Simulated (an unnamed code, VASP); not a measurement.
Ga in VASP and in the unnamed code

Contents of POSCAR:

```
Ga
1.0
   -1.4040000000      1.4040000000      2.1955650000
    1.4040000000     -1.4040000000      2.1955650000
    1.4040000000      1.4040000000     -2.1955650000
Ga
1
Direct
    0.0000000000      0.0000000000      0.0000000000
```

Contents of INCAR.step1:

```
SYSTEM = Ga
PREC     = Accurate       ! precision mode
ENCUT    = 520            ! plane-wave cutoff, eV
ISMEAR   = 0              ! smearing method
SIGMA    = 0.15           ! smearing width, eV
LREAL    = .FALSE.        ! projectors in reciprocal space
LASPH    = .TRUE.         ! aspherical terms in the spheres
NELM     = 100            ! most SCF steps
NBANDS   = 12             ! bands
GGA      = PE             ! functional
ALGO     = Normal         ! electronic algorithm
EDIFF    = 1E-4           ! SCF threshold, eV
LWAVE    = .TRUE.         ! write WAVECAR
LCHARG   = .FALSE.        ! write CHGCAR
```

The input INCAR.step2:

```
SYSTEM = Ga
PREC     = Accurate       ! precision mode
ENCUT    = 520            ! plane-wave cutoff, eV
EDIFF    = 1E-6           ! SCF threshold, eV
ISMEAR   = 0              ! smearing method
SIGMA    = 0.15           ! smearing width, eV
LREAL    = .FALSE.        ! projectors in reciprocal space
LASPH    = .TRUE.         ! aspherical terms in the spheres
NELM     = 100            ! most SCF steps
ALGO     = Normal         ! electronic algorithm
ISIF     = 2              ! what is computed and relaxed
LWAVE    = .FALSE.        ! write WAVECAR
LCHARG   = .FALSE.        ! write CHGCAR
METAGGA  = R2SCAN         ! meta-GGA
LMIXTAU  = .TRUE.       
NBANDS   = 12             ! bands
ISTART   = 1
```

Contents of KPOINTS:

```
regular mesh
0
G
  24 24 24
  0 0 0
```

Input for the unnamed code:

```yaml
crystal:
  lattice:
    - [-1.404, 1.404, 2.195565]
    - [1.404, -1.404, 2.195565]
    - [1.404, 1.404, -2.195565]
  atoms:
    - { symbol: Ga, position: [0.0, 0.0, 0.0] }
basis:
  ecutwfc: 500
kpoints:
  mp_grid: { grid: [24, 24, 24] }
hamiltonian:
  xc: r2scan
scf:
  occupations: { method: gaussian, width: 0.15 }
output:
  forces: true
  stress: true
  eigenvalues: true
```

Change from the starting cell: strain +0.000 along x and y, -0.015 along z, atoms carried along.

Alike in both runs: task single point; functional r2SCAN; k mesh 24 × 24 × 24; occupations gaussian, width 0.15 eV; no spin polarisation.

|  | VASP | unnamed code |
| --- | --- | --- |
| version | VASP 6.6.1 | unnamed code |
| potentials or method | VASP PAW PBE potentials, release 64 (Ga_d) | scalar-relativistic, plane waves, PAW |
| plane-wave cutoff (eV) | 520 | 500 |
| valence electrons in the cell | 13 | 13 |

|  | VASP | unnamed code | unnamed code less VASP |
| --- | --- | --- | --- |
| gap on the k mesh at the Fermi level (eV) | none | none | - |
| pressure (GPa) | 1.9 | 1.9 | -0.02 |
| traceless stress, the component that is largest in VASP (GPa) | 0.10 | 0.11 | +0.014 |

VASP's potentials were made for PBE, not for r2SCAN. A gap of «none» marks a metal or a gap that the smearing closes.

Run times:

|  | VASP | unnamed code |
| --- | --- | --- |
| wall time | not given | 27 s |
| run on | 1 core | 1 thread |
| processor | Intel Xeon 8259CL | Arm Neoverse V1 |
| launch command | `mpirun -np 1 vasp_std > vasp.out` | `dft run input.yaml --threads 1 --pin off --max-ram 2560MiB --backend cpu --events-out ev --progress --plain --runs-dir out` |

Each run was timed once on a shared host, so it is rough. A time includes anything else that the run computed. The unnamed code was a development build.
